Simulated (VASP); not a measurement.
# Mn (P6/mmm) in VASP: notebook, part 2 of 2

VASP 6.6.1.

**4. Single point, r2SCAN (11.33 Å³/atom)**

This run uses another cell than the first one, of 11.33 Å³/atom.

The input, POSCAR:

```
Mn
1.0
    3.9760153509      0.0000000000      0.0000000000
   -1.9880076754      3.4433302997      0.0000000000
    0.0000000000      0.0000000000      2.4819493165
Mn
3
Direct
    0.0000000000      0.0000000000      0.0000000000
    0.3333333333      0.6666666667      0.5000000000
    0.6666666667      0.3333333333      0.5000000000
```

The input, INCAR.step1:

```
SYSTEM = Mn
PREC = Accurate
ENCUT = 520
ISMEAR = -1
SIGMA = 0.1
LREAL = .FALSE.
LASPH = .TRUE.
NELM = 60
NBANDS = 26
GGA = PE
ALGO = Normal
EDIFF = 1E-4
LWAVE = .TRUE.
LCHARG = .FALSE.
```

The input, INCAR.step2:

```
SYSTEM = Mn
PREC = Accurate
ENCUT = 520
EDIFF = 1E-6
ISMEAR = -1
SIGMA = 0.1
LREAL = .FALSE.
LASPH = .TRUE.
NELM = 60
ALGO = Normal
ISIF = 2
LWAVE = .FALSE.
LCHARG = .FALSE.
METAGGA = R2SCAN
LMIXTAU = .TRUE.
NBANDS = 26
ISTART = 1
```

The input, KPOINTS:

```
Automatic mesh
0
G
  11 11 15
  0 0 0
```

Potentials or basis: VASP PAW PBE potentials, release 64 (Mn_pv).

Command:

```console
$ cat potpaw_PBE.64/Mn_pv/POTCAR > POTCAR
$ cp INCAR.step1 INCAR
$ mpirun -np 1 vasp_std > vasp.out
$ cp INCAR.step2 INCAR
$ mpirun -np 1 vasp_std > vasp.out
```

OUTCAR:

```text
SYSTEM = Mn
   PREC = Accurate
   ENCUT = 520
   EDIFF = 1E-6
   ISMEAR = -1
   LREAL = .FALSE.
   LASPH = .TRUE.
   NELM = 60
   ISIF = 2
   METAGGA = R2SCAN
   ISTART = 1

 ion  position               nearest neighbor table
   1  0.000  0.000  0.000-   2 2.61   3 2.61   2 2.61   3 2.61   2 2.61   2 2.61   3 2.61   3 2.61
                             3 2.61   3 2.61   2 2.61   2 2.61
   2  0.333  0.667  0.500-   3 2.30   3 2.30   3 2.30   1 2.61   1 2.61   1 2.61   1 2.61   1 2.61
                             1 2.61
   3  0.667  0.333  0.500-   2 2.30   2 2.30   2 2.30   1 2.61   1 2.61   1 2.61   1 2.61   1 2.61
                             1 2.61

  LATTYP: Found a hexagonal cell.
 ALAT       =     3.9760153509
 C/A-ratio  =     0.6242303154

  Lattice vectors:

 A1 = (   3.9760153509,   0.0000000000,   0.0000000000)
 A2 = (  -1.9880076754,   3.4433302997,   0.0000000000)
 A3 = (   0.0000000000,   0.0000000000,   2.4819493165)

Analysis of symmetry for initial positions (statically):
=====================================================================
 Subroutine PRICEL returns:
 Original cell was already a primitive cell.

 Routine SETGRP: Setting up the symmetry group for a
 hexagonal supercell.

 Subroutine GETGRP returns: Found 24 space group operations
 (whereof 24 operations were pure point group operations)
 out of a pool of 24 trial point group operations.

The static configuration has the point symmetry D_6h.

Analysis of symmetry for dynamics (positions and initial velocities):
=====================================================================
 Subroutine PRICEL returns:
 Original cell was already a primitive cell.

 Routine SETGRP: Setting up the symmetry group for a
 hexagonal supercell.

 Subroutine GETGRP returns: Found 24 space group operations
 (whereof 24 operations were pure point group operations)
 out of a pool of 24 trial point group operations.

The dynamic configuration has the point symmetry D_6h.

 Subroutine INISYM returns: Found 24 space group operations
 (whereof 24 operations are pure point group operations),
 and found     1 'primitive' translations

----------------------------------------------------------------------------------------

                                     Primitive cell

  volume of cell :      33.9797

  direct lattice vectors                    reciprocal lattice vectors
     3.976015351  0.000000000  0.000000000     0.251508083  0.145208260  0.000000000
    -1.988007675  3.443330300  0.000000000     0.000000000  0.290416519  0.000000000
     0.000000000  0.000000000  2.481949317     0.000000000  0.000000000  0.402909114

  length of vectors
     3.976015351  3.976015351  2.481949317     0.290416519  0.290416519  0.402909114

  position of ions in fractional coordinates (direct lattice)
     0.000000000  0.000000000  0.000000000
     0.333333333  0.666666667  0.500000000
     0.666666667  0.333333333  0.500000000

  ion indices of the primitive-cell ions
   primitive index   ion index
                 1           1
                 2           2
                 3           3

----------------------------------------------------------------------------------------

 KPOINTS: Automatic mesh

Automatic generation of k-mesh.
 Grid dimensions read from file:
 generate k-points for:   11   11   15

 Generating k-lattice:

  Cartesian coordinates                     Fractional coordinates (reciprocal lattice)
     0.022864371  0.013200751  0.000000000     0.090909091  0.000000000  0.000000000
     0.000000000  0.026401502  0.000000000     0.000000000  0.090909091  0.000000000
     0.000000000  0.000000000  0.026860608     0.000000000  0.000000000  0.066666667

  Length of vectors
     0.026401502  0.026401502  0.026860608

  Shift w.r.t. Gamma in fractional coordinates (k-lattice)
     0.000000000  0.000000000  0.000000000

 Subroutine IBZKPT returns following result:
 ===========================================

 Found    128 irreducible k-points:

 Following reciprocal coordinates:
            Coordinates               Weight
  0.000000  0.000000  0.000000      1.000000
  0.090909 -0.000000  0.000000      6.000000
  0.181818  0.000000  0.000000      6.000000
  0.272727  0.000000  0.000000      6.000000
  0.363636 -0.000000  0.000000      6.000000
  0.454545  0.000000  0.000000      6.000000
[... 16 lines left out ...]
  0.090909  0.090909  0.066667     12.000000
  0.181818  0.090909  0.066667     24.000000
 [... further k-points ...]
   k-points           NKPTS =    128   k-points in BZ     NKDIM =    128   number of bands    NBANDS=     26
   number of dos      NEDOS =    301   number of ions     NIONS =      3
   total plane-waves  NPLWV =  16200
   dimension x,y,z NGX =    30 NGY =   30 NGZ =   18
   dimension x,y,z NGXF=    60 NGYF=   60 NGZF=   36
   ions per type =               3
   NGX,Y,Z   is equivalent  to a cutoff of  12.54, 12.54, 12.06 a.u.
   NGXF,Y,Z  is equivalent  to a cutoff of  25.09, 25.09, 24.11 a.u.
 SYSTEM =  Mn
   PREC   = accura    normal or accurate (medium, high low for compatibility)
   ISTART =      1    job   : 0-new  1-cont  2-samecut
   ICHARG =      0    charge: 1-file 2-atom 10-const
   ISPIN  =      1    spin polarized calculation?
   LNONCOLLINEAR =      F non collinear calculations
   LSORBIT =      F    spin-orbit coupling
   LASPH  =      T    aspherical Exc in radial PAW
   ENCUT  =  520.0 eV  38.22 Ry    6.18 a.u.   7.39  7.39  4.61*2*pi/ulx,y,z
   NELM   =     60;   NELMIN=  2; NELMDL=  0     # of ELM steps
   EDIFF  = 0.1E-05   stopping-criterion for ELM
   LREAL  =      F    real-space projection
[... 7 lines left out ...]
   TEBEG  =    0.0;   TEEND  =   0.0 temperature during run
   PSTRESS=    0.0 pullay stress
   NELECT =      39.0000    total number of electrons
   NUPDOWN=      -1.0000    fix difference up-down
   EMIN   =  10.00;   EMAX   =-10.00  energy-range for DOS
   EFERMI =   0.00;   METHOD = LEGACY
   ISMEAR =    -1;   SIGMA  =   0.10  broadening in eV -4-tet -1-fermi 0-gaus
   EFERMI_NEDOS =   21; number of points for ismear=-14 and -15
   IALGO  =     38    algorithm
   IMIX   =      4    mixing-type and parameters
     AMIX     =   0.40;   BMIX     =  1.00
     AMIX_MAG =   1.60;   BMIX_MAG =  1.00
  volume/ion in A,a.u.               =      11.33        76.44
  Fermi-wavevector in a.u.,A,eV,Ry     =   1.714049  3.239082 39.973412  2.937963
  Thomas-Fermi vector in A             =   2.791679
   LORBIT       =      0    0 simple, 1 ext, 2 COOP (PROOUT), +10 PAW based schemes
   METAGGA = R2SCAN    functional components
   LHFCALC =     F    Hartree Fock is set to
   AEXX    =    0.0000 exact exchange contribution
   IVDW    =     0    specifies the selected vdW correction
   LEPSILON=     F    determine dielectric tensor
   LRPA    =     F    only Hartree local field effects (RPA)
 non-spin polarized calculation
  energy-cutoff  :      520.00
  volume of cell :       33.98
 maximum number of plane-waves:       945
 NGX is ok and might be reduce to    30
   NGX = 15   NGY = 15   NGZ =  9

 number of electron      38.9999924 magnetization

 Free energy of the ion-electron system (eV)
  ---------------------------------------------------
  ext. energy  EPLUGINS =         0.00000000
  ---------------------------------------------------
  free energy    TOTEN  =       -42.60211252 eV

  energy without entropy =      -42.47829149  energy(sigma->0) =      -42.54020200

 E-fermi :   9.6098     XC(G=0): -15.0252

 val. band max:        9.6088117851   @ k =   0.1818   0.0909   0.0667
 cond. band min:       9.6178134203   @ k =   0.4545   0.0909   0.0667
 fundamental gap:      0.0090016352
 Fermi energy:         9.6097562783

 k-point     1 :       0.0000    0.0000    0.0000
  band No.  band energies     occupation
      1     -40.3970      2.00000
      2     -40.3969      2.00000
      3     -40.0847      2.00000
      4     -40.0846      2.00000
      5     -39.9960      2.00000
      6     -39.8435      2.00000
[... 18 lines left out ...]
     25      11.5188      0.00000
     26      18.0840      0.00000

 k-point     2 :       0.0909   -0.0000    0.0000
  band No.  band energies     occupation
      1     -40.4106      2.00000
      2     -40.3983      2.00000
      3     -40.0674      2.00000
      4     -40.0642      2.00000
      5     -39.9922      2.00000
      6     -39.8457      2.00000
[... 18 lines left out ...]
     25      11.5045      0.00000
[... 608 lines left out ...]
     25      11.4399      0.00000
     26      15.5002      0.00000

 k-point    24 :       0.1818    0.0909    0.0667
  band No.  band energies     occupation
      1     -40.4553      2.00000
      2     -40.3851      2.00000
      3     -40.0021      2.00000
      4     -39.9852      2.00000
      5     -39.9644      2.00000
      6     -39.8749      2.00000
[... 18 lines left out ...]
     25      11.3870      0.00000
     26      14.0418      0.00000

 [... further k-points ...]
[... 5 lines left out ...]
  --------------------------------------------------------------------------------------
  -------------------------------------------------------------------------------------
  Total       -4.1507872     -4.1507872     -3.9372055     -0.0000000     -0.0000000     -0.0000000
  in kB     -195.7137809   -195.7137809   -185.6431892     -0.0000000     -0.0000000     -0.0000000
  external PRESSURE =    -192.3569170 kB  Pullay stress =       0.0000000 kB

 VOLUME and BASIS-vectors are now :
 -----------------------------------------------------------------------------
  energy-cutoff  :      520.00
  volume of cell :       33.98
      direct lattice vectors                 reciprocal lattice vectors
     3.976015351  0.000000000  0.000000000     0.251508083  0.145208260  0.000000000
    -1.988007675  3.443330300  0.000000000     0.000000000  0.290416519  0.000000000
     0.000000000  0.000000000  2.481949317     0.000000000  0.000000000  0.402909114

 POSITION                                       TOTAL-FORCE (eV/Angst)
 -----------------------------------------------------------------------------------
      0.00000      0.00000      0.00000        -0.000000      0.000000      0.000000
     -0.00000      2.29555      1.24097         0.000000      0.000000      0.000000
      1.98801      1.14778      1.24097         0.000000      0.000000      0.000000
 -----------------------------------------------------------------------------------
    total drift:                               -0.000000      0.000000      0.000000

  FREE ENERGIE OF THE ION-ELECTRON SYSTEM (eV)
  ---------------------------------------------------
  free  energy   TOTEN  =       -42.6021125162 eV

  energy  without entropy=      -42.4782914897  energy(sigma->0) =      -42.54020200
```

It took 10 min on 1 thread of Intel Xeon 8259CL, shared host; peak memory 0.21 GiB.

Results:

```
Free energy            : -42.6021 eV
Pressure               : -19.2 GPa
Band gap on the k mesh : zero (an odd number of electrons rules out a gap without spin polarisation)
```

Caveat: the cell stands under tension; the PAW data sets were made with another functional, which shifts forces and pressure a little; the run has no spin polarisation.

**5. Overview**

```csv
cell,gap on the mesh (eV),pressure (GPa)
"a = 3.875, b = 3.875, c = 2.419 Å, angles 90.0, 90.0, 120.0°, 3 atoms",none,0.3
"a = 3.926, b = 3.926, c = 2.451 Å, angles 90.0, 90.0, 120.0°, 3 atoms",none,-10.5
"a = 3.976, b = 3.976, c = 2.482 Å, angles 90.0, 90.0, 120.0°, 3 atoms",none,-19.2
```

Alike in all rows: task single point; level r2SCAN; potentials or basis VASP PAW PBE potentials, release 64 (Mn_pv); no spin polarisation; k mesh 11 × 11 × 15; cutoff (eV) 520; smearing fermi-dirac 0.1 eV.

Caveats: the PAW data sets were made with another functional, which shifts forces and pressure a little; the run has no spin polarisation; the cell stands under tension (at least some runs).

Absolute energies hang on the potentials; compare differences alone.
